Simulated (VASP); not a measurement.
# InP (F-43m) in VASP: a series of runs

Runs on InP. Level: LDA. Tasks: single point, relaxation of cell and atoms.

Everything below comes from runs of VASP 6.6.1. Logs are shortened: lines on timing, memory, paths and dates and some standing lists are left out, and cuts for length are marked.

### 1 The cell of the first run

Symmetry: F-43m, No. 216, cubic system. Conventional cell: a = 5.904 Å, b = 5.904 Å, c = 5.904 Å, α = 90.00°, β = 90.00°, γ = 90.00°. Within 3.4 Å of In (site symmetry -43m) lie 4 P at 2.56 Å. P (site symmetry -43m) has 4 In at 2.56 Å within 3.4 Å.

### 2 Single point, LDA

Contents of INCAR:

```
SYSTEM = InP
  ALGO = Normal
  EDIFF = 1E-7
  ENCUT = 520
  ISIF = 2
  ISMEAR = 0
  LASPH = .True.
  LCHARG = .True.
  LELF = .True.
  LREAL = .False.
  LVHAR = .True.
  LWAVE = .False.
  NBANDS = 16
  NELM = 60
  PREC = Accurate
  SIGMA = 0.1
```

Contents of KPOINTS:

```
k-points
0
Gamma
  6 6 6
  0 0 0
```

Contents of POSCAR:

```
InP
1.0
    0.0000000000      2.9519763900      2.9519763900
    2.9519763900      0.0000000000      2.9519763900
    2.9519763900      2.9519763900      0.0000000000
In P
1 1
Direct
    0.0000000000      0.0000000000      0.0000000000
    0.7500000000      0.7500000000      0.7500000000
```

Potentials or basis: VASP PAW LDA potentials, release 64 (In_d, P).

Launch:

```console
cat potpaw_LDA.64/In_d/POTCAR potpaw_LDA.64/P/POTCAR > POTCAR
mpirun -np 1 vasp_std > vasp.out
```

OUTCAR:

```text
SYSTEM = InP
   EDIFF = 1E-7
   ENCUT = 520
   ISIF = 2
   ISMEAR = 0
   LASPH = .True.
   LREAL = .False.
   NELM = 60
   PREC = Accurate

 ion  position               nearest neighbor table
   1  0.000  0.000  0.000-   2 2.56   2 2.56   2 2.56   2 2.56
   2  0.750  0.750  0.750-   1 2.56   1 2.56   1 2.56   1 2.56

  LATTYP: Found a face centered cubic cell.
 ALAT       =     5.9039527800

  Lattice vectors:

 A1 = (   0.0000000000,   2.9519763900,   2.9519763900)
 A2 = (   2.9519763900,   0.0000000000,   2.9519763900)
 A3 = (   2.9519763900,   2.9519763900,   0.0000000000)

Analysis of symmetry for initial positions (statically):
=====================================================================
 Subroutine PRICEL returns:
 Original cell was already a primitive cell.

 Routine SETGRP: Setting up the symmetry group for a
 face centered cubic supercell.

 Subroutine GETGRP returns: Found 24 space group operations
 (whereof 24 operations were pure point group operations)
 out of a pool of 48 trial point group operations.

The static configuration has the point symmetry T_d .

Analysis of symmetry for dynamics (positions and initial velocities):
=====================================================================
 Subroutine PRICEL returns:
 Original cell was already a primitive cell.

 Routine SETGRP: Setting up the symmetry group for a
 face centered cubic supercell.

 Subroutine GETGRP returns: Found 24 space group operations
 (whereof 24 operations were pure point group operations)
 out of a pool of 48 trial point group operations.

The dynamic configuration has the point symmetry T_d .

 Subroutine INISYM returns: Found 24 space group operations
 (whereof 24 operations are pure point group operations),
 and found     1 'primitive' translations

----------------------------------------------------------------------------------------

                                     Primitive cell

  volume of cell :      51.4480

  direct lattice vectors                    reciprocal lattice vectors
     0.000000000  2.951976390  2.951976390    -0.169378048  0.169378048  0.169378048
     2.951976390  0.000000000  2.951976390     0.169378048 -0.169378048  0.169378048
     2.951976390  2.951976390  0.000000000     0.169378048  0.169378048 -0.169378048

  length of vectors
     4.174725047  4.174725047  4.174725047     0.293371386  0.293371386  0.293371386

  position of ions in fractional coordinates (direct lattice)
     0.000000000  0.000000000  0.000000000
     0.750000000  0.750000000  0.750000000

  ion indices of the primitive-cell ions
   primitive index   ion index
                 1           1
                 2           2

----------------------------------------------------------------------------------------

 KPOINTS: k-points

Automatic generation of k-mesh.
 Grid dimensions read from file:
 generate k-points for:    6    6    6

 Generating k-lattice:

  Cartesian coordinates                     Fractional coordinates (reciprocal lattice)
    -0.028229675  0.028229675  0.028229675     0.166666667  0.000000000  0.000000000
     0.028229675 -0.028229675  0.028229675     0.000000000  0.166666667  0.000000000
     0.028229675  0.028229675 -0.028229675     0.000000000  0.000000000  0.166666667

  Length of vectors
     0.048895231  0.048895231  0.048895231

  Shift w.r.t. Gamma in fractional coordinates (k-lattice)
     0.000000000  0.000000000  0.000000000

 Subroutine IBZKPT returns following result:
 ===========================================

 Found     16 irreducible k-points:

 Following reciprocal coordinates:
            Coordinates               Weight
  0.000000  0.000000  0.000000      1.000000
  0.166667  0.000000  0.000000      8.000000
  0.333333  0.000000  0.000000      8.000000
  0.500000  0.000000  0.000000      4.000000
  0.166667  0.166667  0.000000      6.000000
  0.333333  0.166667  0.000000     24.000000
[... 8 lines left out ...]
 -0.333333  0.333333  0.166667     24.000000
 -0.333333  0.500000  0.166667     12.000000
   k-points           NKPTS =     16   k-points in BZ     NKDIM =     16   number of bands    NBANDS=     16
   number of dos      NEDOS =    301   number of ions     NIONS =      2
   total plane-waves  NPLWV =  32768
   dimension x,y,z NGX =    32 NGY =   32 NGZ =   32
   dimension x,y,z NGXF=    64 NGYF=   64 NGZF=   64
   ions per type =               1   1
   NGX,Y,Z   is equivalent  to a cutoff of  12.74, 12.74, 12.74 a.u.
   NGXF,Y,Z  is equivalent  to a cutoff of  25.49, 25.49, 25.49 a.u.
 SYSTEM =  InP
   PREC   = accura    normal or accurate (medium, high low for compatibility)
   ISTART =      0    job   : 0-new  1-cont  2-samecut
   ICHARG =      2    charge: 1-file 2-atom 10-const
   ISPIN  =      1    spin polarized calculation?
   LNONCOLLINEAR =      F non collinear calculations
   LSORBIT =      F    spin-orbit coupling
   LASPH  =      T    aspherical Exc in radial PAW
   ENCUT  =  520.0 eV  38.22 Ry    6.18 a.u.   7.76  7.76  7.76*2*pi/ulx,y,z
   NELM   =     60;   NELMIN=  2; NELMDL= -5     # of ELM steps
   EDIFF  = 0.1E-06   stopping-criterion for ELM
   LREAL  =      F    real-space projection
   EDIFFG = 0.1E-05   stopping-criterion for IOM
   NSW    =      0    number of steps for IOM
   IBRION =     -1    ionic relax: 0-MD 1-quasi-New 2-CG
   NFREE  =      0    steps in history (QN), initial steepest desc. (CG)
   ISIF   =      2    stress and relaxation
   ISYM   =      2    0-nonsym 1-usesym 2-fastsym
   POTIM  = 0.5000    time-step for ionic-motion
   TEBEG  =    0.0;   TEEND  =   0.0 temperature during run
   PSTRESS=    0.0 pullay stress
   NELECT =      18.0000    total number of electrons
   NUPDOWN=      -1.0000    fix difference up-down
   EMIN   =  10.00;   EMAX   =-10.00  energy-range for DOS
   EFERMI =   0.00;   METHOD = LEGACY
   ISMEAR =     0;   SIGMA  =   0.10  broadening in eV -4-tet -1-fermi 0-gaus
   EFERMI_NEDOS =   21; number of points for ismear=-14 and -15
   IALGO  =     38    algorithm
   IMIX   =      4    mixing-type and parameters
     AMIX     =   0.40;   BMIX     =  1.00
     AMIX_MAG =   1.60;   BMIX_MAG =  1.00
  volume/ion in A,a.u.               =      25.72       173.59
  Fermi-wavevector in a.u.,A,eV,Ry     =   1.153567  2.179925 18.105499  1.330717
  Thomas-Fermi vector in A             =   2.290210
   LORBIT       =      0    0 simple, 1 ext, 2 COOP (PROOUT), +10 PAW based schemes
   GGA     = CA    functional components
   LHFCALC =     F    Hartree Fock is set to
   AEXX    =    0.0000 exact exchange contribution
   IVDW    =     0    specifies the selected vdW correction
   LEPSILON=     F    determine dielectric tensor
   LRPA    =     F    only Hartree local field effects (RPA)
 non-spin polarized calculation
 Gauss-broadening in eV      SIGMA  =   0.10
  energy-cutoff  :      520.00
  volume of cell :       51.45
 maximum number of plane-waves:      1411
   NGX = 15   NGY = 15   NGZ = 15

 number of electron      18.0000008 magnetization

 Free energy of the ion-electron system (eV)
  ---------------------------------------------------
  ext. energy  EPLUGINS =         0.00000000
  ---------------------------------------------------
  free energy    TOTEN  =        -9.64398778 eV

  energy without entropy =       -9.64396715  energy(sigma->0) =       -9.64397747

 E-fermi :   4.9839     XC(G=0):  -9.5152

 val. band max:        4.7770371737   @ k =   0.0000   0.0000   0.0000
 cond. band min:       5.1651906759   @ k =   0.0000   0.0000   0.0000
 fundamental gap:      0.3881535022
 Fermi energy:         4.9838611507

 k-point     1 :       0.0000    0.0000    0.0000
  band No.  band energies     occupation
      1      -9.3739      2.00000
      2      -9.3739      2.00000
      3      -9.3739      2.00000
      4      -9.2300      2.00000
      5      -9.2300      2.00000
      6      -6.6210      2.00000
[... 8 lines left out ...]
     15      14.1869      0.00000
     16      14.1869      0.00000

 k-point     2 :       0.1667    0.0000    0.0000
  band No.  band energies     occupation
      1      -9.4027      2.00000
      2      -9.3622      2.00000
      3      -9.3622      2.00000
      4      -9.2296      2.00000
      5      -9.2296      2.00000
      6      -6.3160      2.00000
[... 8 lines left out ...]
     15      13.3180      0.00000
     16      13.9222      0.00000

 k-point     3 :       0.3333    0.0000    0.0000
  band No.  band energies     occupation
      1      -9.4568      2.00000
      2      -9.3436      2.00000
      3      -9.3436      2.00000
      4      -9.2236      2.00000
      5      -9.2236      2.00000
      6      -5.5272      2.00000
[... 8 lines left out ...]
     15      13.7730      0.00000
     16      13.7730      0.00000

 k-point     4 :       0.5000    0.0000    0.0000
  band No.  band energies     occupation
      1      -9.4824      2.00000
      2      -9.3373      2.00000
      3      -9.3373      2.00000
      4      -9.2174      2.00000
      5      -9.2174      2.00000
      6      -4.9387      2.00000
[... 8 lines left out ...]
     15      15.3189      0.00000
     16      15.3189      0.00000
[... 172 lines left out ...]
 k-point    14 :       0.5000    0.3333    0.1667
  band No.  band energies     occupation
      1      -9.4948      2.00000
      2      -9.3231      2.00000
      3      -9.3053      2.00000
      4      -9.2485      2.00000
      5      -9.2128      2.00000
      6      -4.9103      2.00000
[... 8 lines left out ...]
     15      15.6424      0.00000
     16      16.3503      0.00000

 k-point    15 :      -0.3333    0.3333    0.1667
  band No.  band energies     occupation
      1      -9.5035      2.00000
      2      -9.3238      2.00000
      3      -9.2951      2.00000
      4      -9.2434      2.00000
      5      -9.2174      2.00000
      6      -4.4389      2.00000
[... 8 lines left out ...]
     15      15.6292      0.00000
     16      16.1919      0.00000

 k-point    16 :      -0.3333    0.5000    0.1667
  band No.  band energies     occupation
      1      -9.5220      2.00000
      2      -9.3066      2.00000
      3      -9.2828      2.00000
      4      -9.2572      2.00000
      5      -9.2094      2.00000
      6      -4.2366      2.00000
[... 8 lines left out ...]
     15      15.9086      0.00000
     16      16.5520      0.00000

------------------------ aborting loop because EDIFF is reached ----------------------------------------

  FORCE on cell =-STRESS in cart. coord.  units (eV):
  Direction    XX          YY          ZZ          XY          YZ          ZX
  --------------------------------------------------------------------------------------
  -------------------------------------------------------------------------------------
  Total       -0.8244175     -0.8244175     -0.8244175     -0.0000000      0.0000000     -0.0000000
  in kB      -25.6737404    -25.6737404    -25.6737404     -0.0000000      0.0000000     -0.0000000
  external PRESSURE =     -25.6737404 kB  Pullay stress =       0.0000000 kB

 VOLUME and BASIS-vectors are now :
 -----------------------------------------------------------------------------
  energy-cutoff  :      520.00
  volume of cell :       51.45
      direct lattice vectors                 reciprocal lattice vectors
     0.000000000  2.951976390  2.951976390    -0.169378048  0.169378048  0.169378048
     2.951976390  0.000000000  2.951976390     0.169378048 -0.169378048  0.169378048
     2.951976390  2.951976390  0.000000000     0.169378048  0.169378048 -0.169378048

 POSITION                                       TOTAL-FORCE (eV/Angst)
 -----------------------------------------------------------------------------------
      0.00000      0.00000      0.00000         0.000000     -0.000000      0.000000
      4.42796      4.42796      4.42796        -0.000000      0.000000     -0.000000
 -----------------------------------------------------------------------------------
    total drift:                                0.000000      0.000000      0.000000

  FREE ENERGIE OF THE ION-ELECTRON SYSTEM (eV)
  ---------------------------------------------------
  free  energy   TOTEN  =        -9.6439877772 eV

  energy  without entropy=       -9.6439671545  energy(sigma->0) =       -9.64397747
```

It took 8.8 s on 1 thread of Oxide Virtual Turin-like, shared host; peak memory 0.12 GiB.

What came out:

```yaml
Free_energy: -9.6440 eV
Pressure: -2.6 GPa
Band_gap_on_the_k_mesh: 0.39 eV
```

Caveat: semilocal functionals underestimate gaps, and a narrow one can read as zero; spin-orbit coupling is left out, which moves the levels of the heavy elements.

(Part 1 of 2 ends here.)
